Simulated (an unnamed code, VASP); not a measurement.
In3SbAs2 in VASP and in the unnamed code

```xyz
6
Lattice="-2.2137 6.6406 3.1260 2.2137 -6.6406 3.1260 2.2137 6.6406 -3.1260" Properties=species:S:1:pos:R:3 pbc="T T T"
As    0.0000    4.4058    0.0045
As    0.0000    8.8754    0.0045
In    2.2137    4.3197    1.4959
In    0.0000    2.3209    4.6219
In    2.2137    0.0000    1.7010
Sb    0.0000    0.0000   -0.0128
```

Alike in both runs: task single point; functional PBEsol; k mesh 6 × 6 × 6; occupations gaussian, width 0.5 eV; no spin polarisation.

```csv
,VASP,unnamed code
version,VASP 6.6.1,unnamed code
potentials or method,"VASP PAW PBE potentials, release 64 (As, In_d, Sb)",plane waves
plane-wave cutoff (eV),500,420
valence electrons in the cell,54,84
```

```csv
,VASP,unnamed code,unnamed code less VASP
pressure (GPa),-0.5,-0.6,-0.06
rms of the force components (eV/Å),0.006,0.006,0.0000
```

VASP's potentials were made for PBE, not for PBEsol. VASP's potentials hold 54 valence electrons a cell and the unnamed code's 84, so a difference there can come from the potentials and not from the codes.

Neither program's run includes spin-orbit coupling.

Cost of the runs:

|  | VASP | unnamed code |
| --- | --- | --- |
| wall time | not given | 16 s |
| run on | 1 core | 4 threads |
| processor | virtual AMD Turin | Arm Neoverse N1 |
| launch command | `mpirun -np 1 vasp_std > vasp.out` | `dft run input.yaml --threads 4 --pin off --max-ram 4608MiB --backend cpu --events-out ev --progress --plain --runs-dir out` |

Each time is that of a single run on a shared host, so it is rough. A time includes anything else that the run computed. The unnamed code was a development build.
